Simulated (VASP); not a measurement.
A run of VASP 6.6.1 is set up as follows.

File INCAR:

```
PREC = Accurate
ENCUT = 1340
EDIFF = 1E-6
ISMEAR = 0
SIGMA = 0.02
LREAL = F
LASPH = T
NELM = 120
ALGO = Normal
ISIF = 2
LWAVE = F
LCHARG = F
GGA = PS
IVDW = 12
NBANDS = 28
GGA_COMPAT = F
```

KPOINTS

```
Automatic mesh
0
Gamma
  8 6 8
```

Contents of POSCAR:

```
SnO
1.0
    3.2899062640      0.0000000000      0.0000000000
    0.0000000000      5.5555125207      0.0000000000
    0.0000000000      0.0000000000      3.5582518757
Sn O
2 2
Direct
    0.0000000000      0.2455838965      0.5476894370
    0.5000000000      0.7544161035      0.0476894370
    0.0000000000      0.8745722349      0.7023115630
    0.5000000000      0.1254277651      0.2023115630
```

Potentials or basis: VASP PAW PBE potentials, release 64 (Sn_d, O_h).

Command:

```bash
$ cat potpaw_PBE.64/Sn_d/POTCAR potpaw_PBE.64/O_h/POTCAR > POTCAR
$ mpirun -np 1 vasp_std > vasp.out
```

Problem. Estimate the dispersion energy per atom.

Solution. -0.232 eV.

Problem. Estimate the largest force.

Solution. 0.077 eV/Å.

Problem. What does it give for the pressure?

Solution. 1.2 GPa.

Problem. Predict the band gap on the k mesh.

Solution. 0.93 eV (least direct gap 1.58 eV).

Stress tensor (GPa, compression positive):
```
1.24 0.00 0.00
0.00 1.38 0.00
0.00 0.00 1.09
```

Caveat: the PAW data sets were made with another functional, which shifts forces and pressure a little; spin-orbit coupling is left out, which moves the levels of the heavy elements. A k mesh can miss the band edges.

Cost: the PBEsol+D3(BJ) single point behind this (4 atoms in its input) took 5.7 min (wall time) on one MPI rank of Intel Xeon 6975P-C (Granite Rapids). The host was shared, so the time is rough.
